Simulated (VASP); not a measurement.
Al5CrN6:

```
CELL_PARAMETERS angstrom
3.29285 0.00000 0.00000
-1.64642 2.85169 0.00000
0.00000 0.00000 16.13159
ATOMIC_POSITIONS crystal
Al 0.33333 0.66667 0.83333
Al 0.66667 0.33333 0.66667
Al 0.00000 0.00000 0.50000
Al 0.33333 0.66667 0.33333
Al 0.66667 0.33333 0.16667
Cr 0.00000 0.00000 0.00000
N 0.00000 0.00000 0.75000
N 0.33333 0.66667 0.58333
N 0.66667 0.33333 0.41667
N 0.00000 0.00000 0.25000
N 0.33333 0.66667 0.08333
N 0.66667 0.33333 0.91667
```

- Program: VASP 6.6.1
- Task: relaxation of cell and atoms
- Functional: PBE
- Potentials or basis: VASP PAW PBE potentials, release 64 (Al, Cr_pv, N)
- Cutoff: 600 eV
- k mesh: 6 × 6 × 1
- Occupations: gaussian, width 0.1 eV
- Spin: collinear spin, ferromagnetic start
- Starting moments: [0.0, 0.0, 0.0, 0.0, 0.0, 3.0, 0.0, 0.0, 0.0, 0.0, 0.0, 0.0] μB

At the start: pressure -43.1 GPa; volume 12.62 Å³/atom.

Question: How do energy, volume and symmetry change on relaxing?

Answer: Over 14 steps the energy falls by 755.6 meV/atom and the volume is 8.43 Å³/atom (-33.2 %); space group P-3m1 (No. 164, to 0.1 Å) before and after; moment 1.31 μB per cell.

The path:
| step | energy change (eV) | largest force (eV/Å) | pressure (GPa) | volume (Å³) |
| --- | --- | --- | --- | --- |
| 1 | 0.0000 | 0.4023 | -43.11 | 151.48 |
| 2 | -7.3915 | 1.4143 | 45.50 | 88.55 |
| 3 | -8.9834 | 1.0658 | -3.10 | 102.56 |
| 4 | -8.9964 | 1.0882 | -0.33 | 101.44 |
| 5 | -8.9928 | 1.1061 | 1.91 | 100.58 |
| 6 | -9.0389 | 0.6771 | 2.38 | 100.32 |
| 7 | -9.0425 | 0.5072 | 2.25 | 100.37 |
| 8 | -9.0555 | 0.2547 | -1.74 | 101.90 |
| 9 | -9.0583 | 0.1773 | -0.61 | 101.44 |
| 10 | -9.0628 | 0.1211 | -0.18 | 101.26 |
| 11 | -9.0647 | 0.1117 | 0.33 | 101.05 |
| 12 | -9.0669 | 0.0812 | 0.05 | 101.15 |
| 13 | -9.0669 | 0.0822 | 0.06 | 101.14 |
| 14 | -9.0674 | 0.0201 | -0.11 | 101.21 |

Final structure:
```xyz
12
Lattice="2.8691 0.0000 0.0000 -1.4346 2.4847 0.0000 0.0000 0.0000 14.1968" Properties=species:S:1:pos:R:3 pbc="T T T"
Al    0.0000    1.6565   11.8021
Al    1.4346    0.8282    9.4492
Al    0.0000    0.0000    7.0984
Al    0.0000    1.6565    4.7477
Al    1.4346    0.8282    2.3948
Cr    0.0000    0.0000    0.0000
N     0.0000    0.0000   10.6228
N     0.0000    1.6565    8.2727
N     1.4346    0.8282    5.9241
N     1.4346    2.4847    3.5740
N     0.0000    1.6565    1.2582
N     1.4346    0.8282   12.9386
```

Caveat: the k points lie up to 0.44 Å⁻¹ apart in the final cell; the volume moved by over 15 % at a fixed basis, so the end points are rough; a cell with one magnetic atom can't hold antiferromagnetic order, which such compounds often take.

Timing: the PBE cell relaxation behind this (12 atoms in its input) took 47 min of wall time on one MPI rank of virtual AMD Turin. Launch command: `mpirun -np 1 vasp_std > vasp.out`. The host was shared, so the time is rough.
